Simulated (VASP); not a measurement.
A run of VASP 6.6.1:

INCAR

```
SYSTEM = Ta
PREC     = Accurate       ! precision mode
ENCUT    = 520            ! plane-wave cutoff, eV
EDIFF    = 1E-7           ! SCF threshold, eV
ISMEAR   = 0              ! smearing method
SIGMA    = 0.15           ! smearing width, eV
LREAL    = .False.        ! projectors in reciprocal space
LASPH    = .True.         ! aspherical terms in the spheres
NELM     = 80             ! most SCF steps
ALGO     = Fast           ! electronic algorithm
ISIF     = 2              ! what is computed and relaxed
LWAVE    = .False.        ! write WAVECAR
LCHARG   = .False.        ! write CHGCAR
GGA      = CA             ! functional
NBANDS   = 12             ! bands
```

File KPOINTS:

```
regular mesh
0
Gamma
  22 22 22
  0 0 0
```

Contents of POSCAR:

```
Ta
1.0
   -2.0299059403      1.6720501819      1.6720501819
    1.6720501819     -2.0299059403      1.6720501819
    1.6720501819      1.6720501819     -2.0299059403
Ta
1
Direct
    0.0000000000      0.0000000000      0.0000000000
```

Potentials or basis: VASP PAW LDA potentials, release 64 (Ta_pv).

Command:

```console
$ cat potpaw_LDA.64/Ta_pv/POTCAR > POTCAR
$ mpirun -np 1 vasp_std > vasp.out
```

Hardware: 1 thread of Intel(R) Xeon(R) 6975P-C (Granite Rapids), on a shared host.

Question: How long does it take, and how much memory?

Answer: Run time: 62 s on 1 thread of Intel(R) Xeon(R) 6975P-C (Granite Rapids) (shared host), peak memory 0.31 GiB. Counts: scf iterations 13, k points 1024.
